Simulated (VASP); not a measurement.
# PtS2 (P4_2/mmc) in VASP: further runs

PtS2 is run at these levels: PBE; tasks: single point.

All numbers are computed with VASP 6.6.1; they aren't measurements. Logs are shortened: lines on timing, memory, paths and dates and some standing lists are left out, and cuts for length are marked.

### Step 1. The cell of the first run

The structure is tetragonal, space group P4_2/mmc (No. 131). The conventional cell has a = 3.737 Å, b = 3.737 Å, c = 9.701 Å, α = 90.00°, β = 90.00°, γ = 90.00°. Within 3.1 Å of Pt (site symmetry mmm) lie 4 S at 2.34 Å. Within 2.7 Å of S (site symmetry 2mm) lie 1 S at 2.02 Å and 2 Pt at 2.34 Å.

The cell was generated, and may not be a known phase.

### Step 2. Single point, PBE

Input file INCAR:

```
  PREC = Accurate
  ENCUT = 570
  EDIFF = 1E-6
  ISMEAR = 0
  SIGMA = 0.1
  LREAL = F
  LASPH = T
  NELM = 120
  ALGO = Normal
  ISIF = 2
  LWAVE = F
  LCHARG = F
  GGA = PE
  NBANDS = 39
  GGA_COMPAT = F
```

Input file KPOINTS:

```
Automatic mesh
0
Gamma
  10 10 4
```

Input file POSCAR:

```
PtS2
1.0
    3.7372719829      0.0000000000      0.0000000000
    0.0000000000      3.7372719829      0.0000000000
    0.0000000000      0.0000000000      9.7008037757
Pt S
2 4
Direct
    0.5000000000      0.0000000000      0.0000000000
    0.0000000000      0.5000000000      0.5000000000
    0.5000000000      0.5000000000      0.8541680451
    0.5000000000      0.5000000000      0.6458319549
    0.5000000000      0.5000000000      0.1458319549
    0.5000000000      0.5000000000      0.3541680451
```

Potentials or basis: VASP PAW PBE potentials, release 64 (Pt_sv_GW, S).

On the command line:

```console
$ cat potpaw_PBE.64/Pt_sv_GW/POTCAR potpaw_PBE.64/S/POTCAR > POTCAR
$ mpirun -np 1 vasp_std > vasp.out
```

OUTCAR:

```text
PREC = Accurate
   ENCUT = 570
   EDIFF = 1E-6
   ISMEAR = 0
   LREAL = F
   LASPH = T
   NELM = 120
   ISIF = 2
   GGA = PE

 ion  position               nearest neighbor table
   1  0.500  0.000  0.000-   3 2.34   5 2.34   3 2.34   5 2.34
   2  0.000  0.500  0.500-   4 2.34   6 2.34   4 2.34   6 2.34
   3  0.500  0.500  0.854-   4 2.02   1 2.34   1 2.34
   4  0.500  0.500  0.646-   3 2.02   2 2.34   2 2.34
   5  0.500  0.500  0.146-   6 2.02   1 2.34   1 2.34
   6  0.500  0.500  0.354-   5 2.02   2 2.34   2 2.34

  LATTYP: Found a simple tetragonal cell.
 ALAT       =     3.7372719829
 C/A-ratio  =     2.5956911405

  Lattice vectors:

 A1 = (   3.7372719829,   0.0000000000,   0.0000000000)
 A2 = (   0.0000000000,   3.7372719829,   0.0000000000)
 A3 = (   0.0000000000,   0.0000000000,   9.7008037757)

Analysis of symmetry for initial positions (statically):
=====================================================================
 Subroutine PRICEL returns:
 Original cell was already a primitive cell.

 Routine SETGRP: Setting up the symmetry group for a
 simple tetragonal supercell.

 Subroutine GETGRP returns: Found 16 space group operations
 (whereof  8 operations were pure point group operations)
 out of a pool of 16 trial point group operations.

The static configuration has the point symmetry D_2h.
 The point group associated with its full space group is D_4h.

Analysis of symmetry for dynamics (positions and initial velocities):
=====================================================================
 Subroutine PRICEL returns:
 Original cell was already a primitive cell.

 Routine SETGRP: Setting up the symmetry group for a
 simple tetragonal supercell.

 Subroutine GETGRP returns: Found 16 space group operations
 (whereof  8 operations were pure point group operations)
 out of a pool of 16 trial point group operations.

The dynamic configuration has the point symmetry D_2h.
 The point group associated with its full space group is D_4h.

 Subroutine INISYM returns: Found 16 space group operations
 (whereof  8 operations are pure point group operations),
 and found     1 'primitive' translations

----------------------------------------------------------------------------------------

                                     Primitive cell

[... 92 lines left out ...]
   ISPIN  =      1    spin polarized calculation?
   LNONCOLLINEAR =      F non collinear calculations
   LSORBIT =      F    spin-orbit coupling
   LASPH  =      T    aspherical Exc in radial PAW
   ENCUT  =  570.0 eV  41.89 Ry    6.47 a.u.   7.28  7.28 18.88*2*pi/ulx,y,z
   NELM   =    120;   NELMIN=  2; NELMDL= -5     # of ELM steps
   EDIFF  = 0.1E-05   stopping-criterion for ELM
   LREAL  =      F    real-space projection
   EDIFFG = 0.1E-04   stopping-criterion for IOM
   NSW    =      0    number of steps for IOM
   IBRION =     -1    ionic relax: 0-MD 1-quasi-New 2-CG
   NFREE  =      0    steps in history (QN), initial steepest desc. (CG)
   ISIF   =      2    stress and relaxation
   ISYM   =      2    0-nonsym 1-usesym 2-fastsym
   POTIM  = 0.5000    time-step for ionic-motion
   TEBEG  =    0.0;   TEEND  =   0.0 temperature during run
   PSTRESS=    0.0 pullay stress
   NELECT =      60.0000    total number of electrons
   NUPDOWN=      -1.0000    fix difference up-down
   EMIN   =  10.00;   EMAX   =-10.00  energy-range for DOS
   EFERMI =   0.00;   METHOD = LEGACY
   ISMEAR =     0;   SIGMA  =   0.10  broadening in eV -4-tet -1-fermi 0-gaus
   EFERMI_NEDOS =   21; number of points for ismear=-14 and -15
   IALGO  =     38    algorithm
   IMIX   =      4    mixing-type and parameters
     AMIX     =   0.40;   BMIX     =  1.00
     AMIX_MAG =   1.60;   BMIX_MAG =  1.00
  volume/ion in A,a.u.               =      22.58       152.39
  Fermi-wavevector in a.u.,A,eV,Ry     =   1.247823  2.358043 21.185107  1.557061
  Thomas-Fermi vector in A             =   2.381937
   LORBIT       =      0    0 simple, 1 ext, 2 COOP (PROOUT), +10 PAW based schemes
   GGA     = PE    functional components
   LHFCALC =     F    Hartree Fock is set to
   AEXX    =    0.0000 exact exchange contribution
   IVDW    =     0    specifies the selected vdW correction
   LEPSILON=     F    determine dielectric tensor
   LRPA    =     F    only Hartree local field effects (RPA)
 non-spin polarized calculation
 Gauss-broadening in eV      SIGMA  =   0.10
  energy-cutoff  :      570.00
  volume of cell :      135.49
 maximum number of plane-waves:      4212
 NGX is ok and might be reduce to    30

 number of electron      60.0000003 magnetization

 Free energy of the ion-electron system (eV)
  ---------------------------------------------------
  ext. energy  EPLUGINS =         0.00000000
  ---------------------------------------------------
  free energy    TOTEN  =       -28.41165656 eV

  energy without entropy =      -28.39499946  energy(sigma->0) =      -28.40332801

 E-fermi :   4.1463     XC(G=0):  -9.4999

 val. band max:        4.1408944696   @ k =   0.5000   0.5000   0.5000
 cond. band min:       4.1464445735   @ k =   0.4000   0.2000   0.0000
 fundamental gap:      0.0055501038
 Fermi energy:         4.1463491979

 k-point     1 :       0.0000    0.0000    0.0000
  band No.  band energies     occupation
      1     -94.0474      2.00000
      2     -94.0473      2.00000
      3     -48.6234      2.00000
      4     -48.6234      2.00000
      5     -48.3881      2.00000
      6     -48.3880      2.00000
[... 997 lines left out ...]
     38      10.5613      0.00000
     39      11.0517      0.00000

 [... further k-points ...]
[... 5 lines left out ...]
  --------------------------------------------------------------------------------------
  -------------------------------------------------------------------------------------
  Total       -0.3544677     -0.3544677     -0.8288793      0.0000000      0.0000000      0.0000000
  in kB       -4.1915060     -4.1915060     -9.8013241      0.0000000      0.0000000      0.0000000
  external PRESSURE =      -6.0614454 kB  Pullay stress =       0.0000000 kB

 VOLUME and BASIS-vectors are now :
 -----------------------------------------------------------------------------
  energy-cutoff  :      570.00
  volume of cell :      135.49
      direct lattice vectors                 reciprocal lattice vectors
     3.737271983  0.000000000  0.000000000     0.267574853  0.000000000  0.000000000
     0.000000000  3.737271983  0.000000000     0.000000000  0.267574853  0.000000000
     0.000000000  0.000000000  9.700803776     0.000000000  0.000000000  0.103084242

 POSITION                                       TOTAL-FORCE (eV/Angst)
 -----------------------------------------------------------------------------------
      1.86864      0.00000      0.00000         0.000000      0.000000      0.000000
      0.00000      1.86864      4.85040         0.000000      0.000000      0.000000
      1.86864      1.86864      8.28612         0.000000      0.000000     -0.106331
      1.86864      1.86864      6.26509         0.000000      0.000000      0.106331
      1.86864      1.86864      1.41469         0.000000      0.000000      0.106331
      1.86864      1.86864      3.43571         0.000000     -0.000000     -0.106331
 -----------------------------------------------------------------------------------
    total drift:                                0.000000     -0.000000      0.000000

  FREE ENERGIE OF THE ION-ELECTRON SYSTEM (eV)
  ---------------------------------------------------
  free  energy   TOTEN  =       -28.4116565568 eV

  energy  without entropy=      -28.3949994619  energy(sigma->0) =      -28.40332801
```

stdout:

```text
POSCAR found type information on POSCAR PtS
 POSCAR found :  2 types and       6 ions
 scaLAPACK will be used
 LDA part: xc-table for (Slater+PW92), standard interpolation
 POSCAR, INCAR and KPOINTS ok, starting setup
 FFT: planning ... GRIDC
 FFT: planning ... GRID_SOFT
 FFT: planning ... GRID
 WAVECAR not read
 entering main loop
```

It took 4.9 min on 1 thread of Intel Xeon 6975P-C (Granite Rapids), shared host; peak memory 0.45 GiB.

Results:

| Quantity | Value |
| --- | --- |
| Free energy | -28.4117 eV |
| Pressure | -0.6 GPa |
| Largest force | 0.106 eV/Å |
| Band gap on the k mesh | zero (bands 30 and 31 overlap by 0.79 eV) |

Forces on the atoms (eV/Å):
```
Pt   0.000  0.000  0.000
Pt   0.000  0.000  0.000
S    0.000  0.000 -0.106
S    0.000  0.000  0.106
S    0.000  0.000  0.106
S    0.000  0.000 -0.106
```

Levels at points of the mesh, in eV from the Fermi level:
```tsv
k point	band 26	band 27	band 28	band 29	band 30	band 31	band 32	band 33	band 34	band 35
(0.00, 0.00, 0.00)	-2.16	-1.41	-1.41	-0.33	-0.33	0.74	3.19	3.19	3.89	4.33
(0.50, 0.00, 0.00)	-2.03	-1.59	-1.05	-0.15	0.06	0.58	1.13	3.07	3.29	5.58
(0.50, 0.50, 0.00)	-1.48	-1.19	-0.87	-0.87	-0.19	-0.19	0.68	1.36	2.35	3.40
(0.00, 0.00, 0.50)	-2.37	-2.17	-2.17	0.43	0.43	2.39	2.39	2.55	2.55	4.49
(0.50, 0.00, 0.50)	-2.03	-1.21	-0.61	-0.55	-0.26	-0.19	2.69	3.22	3.90	4.59
(0.50, 0.50, 0.50)	-2.31	-0.70	-0.70	-0.48	-0.48	-0.01	-0.01	2.79	2.79	3.88
```

Caveat: spin-orbit coupling is left out, which moves the levels of the heavy elements.

### Step 3. Single point, PBE, collinear spin

Input file INCAR:

```
ALGO = Normal
EDIFF = 1E-6
ENCUT = 570
GGA = PE
GGA_COMPAT = F
ISIF = 2
ISMEAR = 0
ISPIN = 2
LASPH = T
LCHARG = T
LELF = T
LMAXMIX = 4
LORBIT = 11
LREAL = F
LVHAR = T
LWAVE = F
MAGMOM = 1 1 0 0 0 0
NBANDS = 43
NELM = 200
PREC = Accurate
SIGMA = 0.1
```

Input file KPOINTS:

```
k-points
0
Gamma
  4 4 2
```

Input file POSCAR:

```
PtS2
1.0
    3.7441605461      0.0000000000      0.0000000000
    0.0000000000      3.7441605461      0.0000000000
    0.0000000000      0.0000000000      9.6807584466
Pt S
2 4
Direct
    0.5000000000      0.0000000000      0.0000000000
    0.0000000000      0.5000000000      0.5000000000
    0.5000000000      0.5000000000      0.8543408399
    0.5000000000      0.5000000000      0.6456591601
    0.5000000000      0.5000000000      0.1456591601
    0.5000000000      0.5000000000      0.3543408399
```

Potentials or basis: VASP PAW PBE potentials, release 64 (Pt_sv_GW, S).

On the command line:

```console
$ cat potpaw_PBE.64/Pt_sv_GW/POTCAR potpaw_PBE.64/S/POTCAR > POTCAR
$ mpirun -np 1 vasp_std > vasp.out
```

Run time: 4.8 min. Hardware: 1 thread of AMD EPYC 7R43 (Zen 3), shared host; peak memory 0.34 GiB.

The run converged. Its results:

| Item | Value |
| --- | --- |
| Free energy | -28.4531 eV |
| Pressure | -0.5 GPa |
| Largest force | 0.080 eV/Å |
| Band gap on the k mesh | zero (filled and empty bands overlap) |
| Net moment | 0.00 μB per cell |
| Valence electrons inside the program's atomic spheres | Pt 17.89; S 3.63 |

Forces in eV/Å, atoms in the order of the input:
```
Pt   0.000  0.000  0.000
Pt   0.000  0.000  0.000
S    0.000  0.000 -0.080
S    0.000  0.000  0.080
S    0.000  0.000  0.080
S    0.000  0.000 -0.080
```

Stress tensor (GPa, compression positive):
```
-0.40  0.00  0.00
 0.00 -0.40  0.00
 0.00  0.00 -0.79
```

Levels at points of the mesh, in eV from the Fermi level:
Spin up:
| k point | band 26 | band 27 | band 28 | band 29 | band 30 | band 31 | band 32 | band 33 | band 34 | band 35 |
| --- | --- | --- | --- | --- | --- | --- | --- | --- | --- | --- |
| (0.00, 0.00, 0.00) | -2.16 | -1.42 | -1.42 | -0.32 | -0.32 | 0.76 | 3.21 | 3.21 | 3.90 | 4.31 |
| (0.50, 0.00, 0.00) | -2.02 | -1.58 | -1.05 | -0.13 | 0.08 | 0.59 | 1.15 | 3.10 | 3.32 | 5.61 |
| (0.50, 0.50, 0.00) | -1.45 | -1.17 | -0.86 | -0.86 | -0.18 | -0.18 | 0.69 | 1.36 | 2.36 | 3.40 |
| (0.00, 0.00, 0.50) | -2.38 | -2.17 | -2.17 | 0.44 | 0.44 | 2.42 | 2.42 | 2.56 | 2.56 | 4.49 |
| (0.50, 0.00, 0.50) | -2.01 | -1.20 | -0.59 | -0.55 | -0.25 | -0.18 | 2.73 | 3.24 | 3.92 | 4.61 |
| (0.50, 0.50, 0.50) | -2.29 | -0.69 | -0.69 | -0.48 | -0.48 | 0.01 | 0.01 | 2.79 | 2.79 | 3.90 |
Spin down:
```
           k point  band 26  band 27  band 28  band 29  band 30  band 31  band 32  band 33  band 34  band 35
(0.00, 0.00, 0.00)    -2.16    -1.42    -1.42    -0.32    -0.32     0.76     3.21     3.21     3.90     4.31
(0.50, 0.00, 0.00)    -2.02    -1.58    -1.05    -0.14     0.08     0.59     1.15     3.10     3.32     5.61
(0.50, 0.50, 0.00)    -1.45    -1.17    -0.86    -0.86    -0.18    -0.18     0.69     1.36     2.36     3.40
(0.00, 0.00, 0.50)    -2.38    -2.17    -2.17     0.44     0.44     2.42     2.42     2.56     2.56     4.49
(0.50, 0.00, 0.50)    -2.01    -1.20    -0.59    -0.55    -0.25    -0.18     2.73     3.24     3.92     4.61
(0.50, 0.50, 0.50)    -2.29    -0.69    -0.69    -0.48    -0.48     0.01     0.01     2.79     2.79     3.90
```

Caveat: the k points lie up to 0.42 Å⁻¹ apart, too coarse for converged energies and pressures of a metal; spin-orbit coupling is left out, which moves the levels of the heavy elements.

The gap in the log of VASP goes by the Fermi energy; the results here count the filled bands.